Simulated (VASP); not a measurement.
# ZnSe (gw) (Imm2) in VASP: notebook

ZnSe (gw) is run at these levels: PBEsol; tasks: single point.

Program: VASP 6.6.1. These are calculated values, not measurements. Logs are shortened: lines on timing, memory, paths and dates and some standing lists are left out, and cuts for length are marked.

## 1. The cell of the first run

It takes space group Imm2 (No. 44, orthorhombic). The conventional cell has a = 3.954 Å, b = 4.023 Å, c = 5.690 Å, α = 90.00°, β = 90.00°, γ = 90.00°. Within 3.2 Å of Zn (site symmetry mm2) lie 4 Se at 2.45 Å. Se (site symmetry mm2) has 4 Zn at 2.45 Å within 3.2 Å.

## 2. Single point, PBEsol

INCAR reads:

```
SYSTEM = ZnSe
  PREC = Accurate
  ENCUT = 500
  EDIFF = 1E-6
  ISMEAR = 0
  SIGMA = 0.01
  LREAL = .FALSE.
  LASPH = .TRUE.
  NELM = 120
  ALGO = Normal
  ISIF = 2
  LWAVE = .FALSE.
  LCHARG = .FALSE.
  GGA = PS
  NBANDS = 16
  GGA_COMPAT = .FALSE.
```

KPOINTS reads:

```
regular mesh
0
G
  4 4 4
  0 0 0
```

POSCAR reads:

```
ZnSe
1.0
   -0.0243380764      2.8205311112      2.8448691876
    2.8205311112     -0.0243380764      2.8448691876
    2.7961930348      2.7961930348      0.0000000000
Zn Se
1 1
Direct
   -0.0014418198     -0.0014418198      0.0014418198
    0.2514418198      0.2514418198      0.2485581802
```

Potentials or basis: VASP PAW PBE potentials, release 64 (Zn, Se).

Run with:

```console
cat potpaw_PBE.64/Zn/POTCAR potpaw_PBE.64/Se/POTCAR > POTCAR
mpirun -np 1 vasp_std > vasp.out
```

OUTCAR:

```text
SYSTEM = ZnSe
   PREC = Accurate
   ENCUT = 500
   EDIFF = 1E-6
   ISMEAR = 0
   LREAL = .FALSE.
   LASPH = .TRUE.
   NELM = 120
   ISIF = 2
   GGA = PS

 ion  position               nearest neighbor table
   1  0.999  0.999  0.001-   2 2.45   2 2.45   2 2.45   2 2.45
   2  0.251  0.251  0.249-   1 2.45   1 2.45   1 2.45   1 2.45

  LATTYP: Found a body centered orthorhombic cell.
 ALAT       =     3.9544141128
 B/A-ratio  =     1.0174080087
 C/A-ratio  =     1.4388322044

  Lattice vectors:

 A1 = (   0.0243380764,  -2.8205311112,  -2.8448691876)
 A2 = (  -0.0243380764,   2.8205311112,  -2.8448691876)
 A3 = (   2.8205311112,  -0.0243380764,   2.8448691876)

Analysis of symmetry for initial positions (statically):
=====================================================================
 Subroutine PRICEL returns:
 Original cell was already a primitive cell.

 Routine SETGRP: Setting up the symmetry group for a
 body centered orthorhombic supercell.

 Subroutine GETGRP returns: Found  4 space group operations
 (whereof  4 operations were pure point group operations)
 out of a pool of  8 trial point group operations.

The static configuration has the point symmetry C_2v.

Analysis of symmetry for dynamics (positions and initial velocities):
=====================================================================
 Subroutine PRICEL returns:
 Original cell was already a primitive cell.

 Routine SETGRP: Setting up the symmetry group for a
 body centered orthorhombic supercell.

 Subroutine GETGRP returns: Found  4 space group operations
 (whereof  4 operations were pure point group operations)
 out of a pool of  8 trial point group operations.

The dynamic configuration has the point symmetry C_2v.

 Subroutine INISYM returns: Found  4 space group operations
 (whereof  4 operations are pure point group operations),
 and found     1 'primitive' translations

----------------------------------------------------------------------------------------

                                     Primitive cell

  volume of cell :      45.2608

  direct lattice vectors                    reciprocal lattice vectors
    -0.024338076  2.820531111  2.844869188    -0.175755006  0.175755006  0.175755006
     2.820531111 -0.024338076  2.844869188     0.175755006 -0.175755006  0.175755006
     2.796193035  2.796193035  0.000000000     0.178814550  0.178814550 -0.175755006

  length of vectors
     4.006153864  4.006153864  3.954414113     0.304416599  0.304416599  0.307959590

  position of ions in fractional coordinates (direct lattice)
     0.998558180  0.998558180  0.001441820
     0.251441820  0.251441820  0.248558180

  ion indices of the primitive-cell ions
   primitive index   ion index
                 1           1
                 2           2

----------------------------------------------------------------------------------------

 KPOINTS: regular mesh

Automatic generation of k-mesh.
 Grid dimensions read from file:
 generate k-points for:    4    4    4

 Generating k-lattice:

  Cartesian coordinates                     Fractional coordinates (reciprocal lattice)
    -0.043938751  0.043938751  0.043938751     0.250000000  0.000000000  0.000000000
     0.043938751 -0.043938751  0.043938751     0.000000000  0.250000000  0.000000000
     0.044703638  0.044703638 -0.043938751    -0.000000000 -0.000000000  0.250000000

  Length of vectors
     0.076104150  0.076104150  0.076989897

  Shift w.r.t. Gamma in fractional coordinates (k-lattice)
     0.000000000  0.000000000  0.000000000

 Subroutine IBZKPT returns following result:
 ===========================================

 Found     18 irreducible k-points:

 Following reciprocal coordinates:
            Coordinates               Weight
  0.000000  0.000000  0.000000      1.000000
  0.250000  0.000000  0.000000      4.000000
  0.500000  0.000000  0.000000      2.000000
  0.250000  0.250000  0.000000      2.000000
  0.500000  0.250000  0.000000      4.000000
 -0.250000  0.250000  0.000000      2.000000
[... 10 lines left out ...]
  0.250000  0.250000  0.500000      2.000000
 -0.250000  0.250000  0.500000      2.000000
   k-points           NKPTS =     18   k-points in BZ     NKDIM =     18   number of bands    NBANDS=     16
   number of dos      NEDOS =    301   number of ions     NIONS =      2
   total plane-waves  NPLWV =  27000
   dimension x,y,z NGX =    30 NGY =   30 NGZ =   30
   dimension x,y,z NGXF=    60 NGYF=   60 NGZF=   60
   ions per type =               1   1
   NGX,Y,Z   is equivalent  to a cutoff of  12.45, 12.45, 12.61 a.u.
   NGXF,Y,Z  is equivalent  to a cutoff of  24.90, 24.90, 25.22 a.u.
 SYSTEM =  ZnSe
   PREC   = accura    normal or accurate (medium, high low for compatibility)
   ISTART =      0    job   : 0-new  1-cont  2-samecut
   ICHARG =      2    charge: 1-file 2-atom 10-const
   ISPIN  =      1    spin polarized calculation?
   LNONCOLLINEAR =      F non collinear calculations
   LSORBIT =      F    spin-orbit coupling
   LASPH  =      T    aspherical Exc in radial PAW
   ENCUT  =  500.0 eV  36.75 Ry    6.06 a.u.   7.30  7.30  7.21*2*pi/ulx,y,z
   NELM   =    120;   NELMIN=  2; NELMDL= -5     # of ELM steps
   EDIFF  = 0.1E-05   stopping-criterion for ELM
   LREAL  =      F    real-space projection
   EDIFFG = 0.1E-04   stopping-criterion for IOM
   NSW    =      0    number of steps for IOM
   IBRION =     -1    ionic relax: 0-MD 1-quasi-New 2-CG
   NFREE  =      0    steps in history (QN), initial steepest desc. (CG)
   ISIF   =      2    stress and relaxation
   ISYM   =      2    0-nonsym 1-usesym 2-fastsym
   POTIM  = 0.5000    time-step for ionic-motion
   TEBEG  =    0.0;   TEEND  =   0.0 temperature during run
   PSTRESS=    0.0 pullay stress
   NELECT =      18.0000    total number of electrons
   NUPDOWN=      -1.0000    fix difference up-down
   EMIN   =  10.00;   EMAX   =-10.00  energy-range for DOS
   EFERMI =   0.00;   METHOD = LEGACY
   ISMEAR =     0;   SIGMA  =   0.01  broadening in eV -4-tet -1-fermi 0-gaus
   EFERMI_NEDOS =   21; number of points for ismear=-14 and -15
   IALGO  =     38    algorithm
   IMIX   =      4    mixing-type and parameters
     AMIX     =   0.40;   BMIX     =  1.00
     AMIX_MAG =   1.60;   BMIX_MAG =  1.00
  volume/ion in A,a.u.               =      22.63       152.72
  Fermi-wavevector in a.u.,A,eV,Ry     =   1.203904  2.275048 19.720068  1.449384
  Thomas-Fermi vector in A             =   2.339644
   LORBIT       =      0    0 simple, 1 ext, 2 COOP (PROOUT), +10 PAW based schemes
   GGA     = PS    functional components
   LHFCALC =     F    Hartree Fock is set to
   AEXX    =    0.0000 exact exchange contribution
   IVDW    =     0    specifies the selected vdW correction
   LEPSILON=     F    determine dielectric tensor
   LRPA    =     F    only Hartree local field effects (RPA)
 non-spin polarized calculation
 Gauss-broadening in eV      SIGMA  =   0.01
  energy-cutoff  :      500.00
  volume of cell :       45.26
 maximum number of plane-waves:      1167
 NGX is ok and might be reduce to    30
   NGX = 15   NGY = 15   NGZ = 15

 number of electron      18.0000006 magnetization

 Free energy of the ion-electron system (eV)
  ---------------------------------------------------
  ext. energy  EPLUGINS =         0.00000000
  ---------------------------------------------------
  free energy    TOTEN  =        -6.69860530 eV

  energy without entropy =       -6.69860530  energy(sigma->0) =       -6.69860530

 E-fermi :   1.7156     XC(G=0):  -9.5385

 val. band max:        1.6319933527   @ k =   0.0000   0.0000   0.0000
 cond. band min:       2.7428274874   @ k =   0.0000   0.0000   0.0000
 fundamental gap:      1.1108341347
 Fermi energy:         1.7156351533

 k-point     1 :       0.0000    0.0000    0.0000
  band No.  band energies     occupation
      1     -11.7484      2.00000
      2      -5.0412      2.00000
      3      -5.0411      2.00000
      4      -5.0328      2.00000
      5      -4.6664      2.00000
      6      -4.6645      2.00000
[... 8 lines left out ...]
     15      12.9075      0.00000
     16      13.0716      0.00000

 k-point     2 :       0.2500    0.0000    0.0000
  band No.  band energies     occupation
      1     -11.3834      2.00000
      2      -4.9903      2.00000
      3      -4.9829      2.00000
      4      -4.9822      2.00000
      5      -4.6665      2.00000
      6      -4.6644      2.00000
[... 8 lines left out ...]
     15      12.0362      0.00000
     16      12.1298      0.00000

 k-point     3 :       0.5000    0.0000    0.0000
  band No.  band energies     occupation
      1     -10.9515      2.00000
      2      -4.9519      2.00000
      3      -4.9465      2.00000
      4      -4.6485      2.00000
      5      -4.6466      2.00000
      6      -4.5104      2.00000
[... 8 lines left out ...]
     15      14.4838      0.00000
     16      14.6887      0.00000

 k-point     4 :       0.2500    0.2500    0.0000
  band No.  band energies     occupation
      1     -11.2571      2.00000
      2      -5.0569      2.00000
      3      -4.9258      2.00000
      4      -4.9234      2.00000
      5      -4.6943      2.00000
      6      -4.6407      2.00000
[... 8 lines left out ...]
     15      13.9316      0.00000
     16      15.1707      0.00000

 k-point     5 :       0.5000    0.2500    0.0000
  band No.  band energies     occupation
      1     -10.8207      2.00000
      2      -4.9575      2.00000
      3      -4.8659      2.00000
      4      -4.7713      2.00000
      5      -4.6378      2.00000
      6      -4.5278      2.00000
[... 8 lines left out ...]
     15      14.8564      0.00000
     16      15.5257      0.00000

 k-point     6 :      -0.2500    0.2500    0.0000
  band No.  band energies     occupation
      1     -10.9717      2.00000
      2      -4.9402      2.00000
      3      -4.9178      2.00000
      4      -4.7897      2.00000
      5      -4.6759      2.00000
      6      -4.6195      2.00000
[... 8 lines left out ...]
     15      13.3203      0.00000
     16      15.4387      0.00000

 k-point     7 :       0.5000    0.5000    0.0000
  band No.  band energies     occupation
      1     -10.6709      2.00000
      2      -5.0171      2.00000
      3      -4.7844      2.00000
      4      -4.7773      2.00000
      5      -4.6168      2.00000
      6      -4.4915      2.00000
[... 8 lines left out ...]
     15      15.5333      0.00000
     16      15.9411      0.00000

 k-point     8 :       0.0000    0.0000    0.2500
  band No.  band energies     occupation
      1     -11.3704      2.00000
      2      -4.9911      2.00000
      3      -4.9874      2.00000
      4      -4.9764      2.00000
      5      -4.6665      2.00000
      6      -4.6645      2.00000
[... 8 lines left out ...]
     15      11.9108      0.00000
     16      12.0865      0.00000

 k-point     9 :       0.2500    0.0000    0.2500
  band No.  band energies     occupation
      1     -11.2496      2.00000
      2      -5.0548      2.00000
      3      -4.9298      2.00000
      4      -4.9243      2.00000
      5      -4.6913      2.00000
      6      -4.6408      2.00000
[... 8 lines left out ...]
     15      13.8257      0.00000
     16      15.2323      0.00000
[... 58 lines left out ...]
 k-point    13 :      -0.2500    0.5000    0.2500
  band No.  band energies     occupation
      1     -10.6580      2.00000
      2      -4.9253      2.00000
      3      -4.8274      2.00000
      4      -4.6996      2.00000
      5      -4.6943      2.00000
      6      -4.3586      2.00000
[... 8 lines left out ...]
     15      15.2707      0.00000
     16      15.5246      0.00000

 k-point    14 :       0.0000    0.0000    0.5000
  band No.  band energies     occupation
      1     -10.9218      2.00000
      2      -4.9541      2.00000
      3      -4.9486      2.00000
      4      -4.6490      2.00000
      5      -4.6432      2.00000
      6      -4.4974      2.00000
[... 8 lines left out ...]
     15      14.4856      0.00000
     16      14.7708      0.00000

 k-point    15 :       0.2500    0.0000    0.5000
  band No.  band energies     occupation
      1     -10.7977      2.00000
      2      -4.9572      2.00000
      3      -4.8690      2.00000
      4      -4.7743      2.00000
      5      -4.6361      2.00000
      6      -4.5158      2.00000
[... 8 lines left out ...]
     15      14.8679      0.00000
     16      15.5404      0.00000

 k-point    16 :       0.5000    0.0000    0.5000
  band No.  band energies     occupation
      1     -10.6560      2.00000
      2      -5.0181      2.00000
      3      -4.7864      2.00000
      4      -4.7790      2.00000
      5      -4.6156      2.00000
      6      -4.4812      2.00000
[... 8 lines left out ...]
     15      15.4559      0.00000
     16      15.8919      0.00000

 k-point    17 :       0.2500    0.2500    0.5000
  band No.  band energies     occupation
      1     -10.9410      2.00000
      2      -4.9442      2.00000
      3      -4.9180      2.00000
      4      -4.7914      2.00000
      5      -4.6807      2.00000
      6      -4.6017      2.00000
[... 8 lines left out ...]
     15      13.7110      0.00000
     16      15.6474      0.00000

 k-point    18 :      -0.2500    0.2500    0.5000
  band No.  band energies     occupation
      1     -10.6512      2.00000
      2      -4.9219      2.00000
      3      -4.8334      2.00000
      4      -4.7030      2.00000
      5      -4.6953      2.00000
      6      -4.3560      2.00000
[... 8 lines left out ...]
     15      15.3403      0.00000
     16      15.6126      0.00000

------------------------ aborting loop because EDIFF is reached ----------------------------------------

  FORCE on cell =-STRESS in cart. coord.  units (eV):
  Direction    XX          YY          ZZ          XY          YZ          ZX
  --------------------------------------------------------------------------------------
  -------------------------------------------------------------------------------------
  Total       -0.0232160     -0.0232160     -0.1153987      0.1933396      0.0000000      0.0000000
  in kB       -0.8218174     -0.8218174     -4.0849769      6.8439952      0.0000000      0.0000000
  external PRESSURE =      -1.9095372 kB  Pullay stress =       0.0000000 kB

 VOLUME and BASIS-vectors are now :
 -----------------------------------------------------------------------------
  energy-cutoff  :      500.00
  volume of cell :       45.26
      direct lattice vectors                 reciprocal lattice vectors
    -0.024338076  2.820531111  2.844869188    -0.175755006  0.175755006  0.175755006
     2.820531111 -0.024338076  2.844869188     0.175755006 -0.175755006  0.175755006
     2.796193035  2.796193035  0.000000000     0.178814550  0.178814550 -0.175755006

 POSITION                                       TOTAL-FORCE (eV/Angst)
 -----------------------------------------------------------------------------------
      2.79619      2.79619      5.68153        -0.000000     -0.000000     -0.000118
      1.39810      1.39810      1.43064         0.000000      0.000000      0.000118
 -----------------------------------------------------------------------------------
    total drift:                               -0.000002     -0.000002      0.000321

  FREE ENERGIE OF THE ION-ELECTRON SYSTEM (eV)
  ---------------------------------------------------
  free  energy   TOTEN  =        -6.6986052976 eV

  energy  without entropy=       -6.6986052976  energy(sigma->0) =       -6.69860530
```

It took 15 s on 1 thread of Intel Xeon 6975P-C, shared host; peak memory 0.17 GiB.

What came out:

- Free energy: -6.6986 eV
- Pressure: -0.2 GPa
- Band gap on the k mesh: 1.11 eV, direct

Stress tensor (GPa, compression positive):
```
-0.08  0.68  0.00
 0.68 -0.08  0.00
 0.00  0.00 -0.41
```

Caveat: the k points lie up to 0.48 Å⁻¹ apart; the PAW data sets were made with another functional, which shifts forces and pressure a little. PBEsol gaps usually lie below the measured ones, often by a third to a half.

(Part 1 of 2 ends here.)
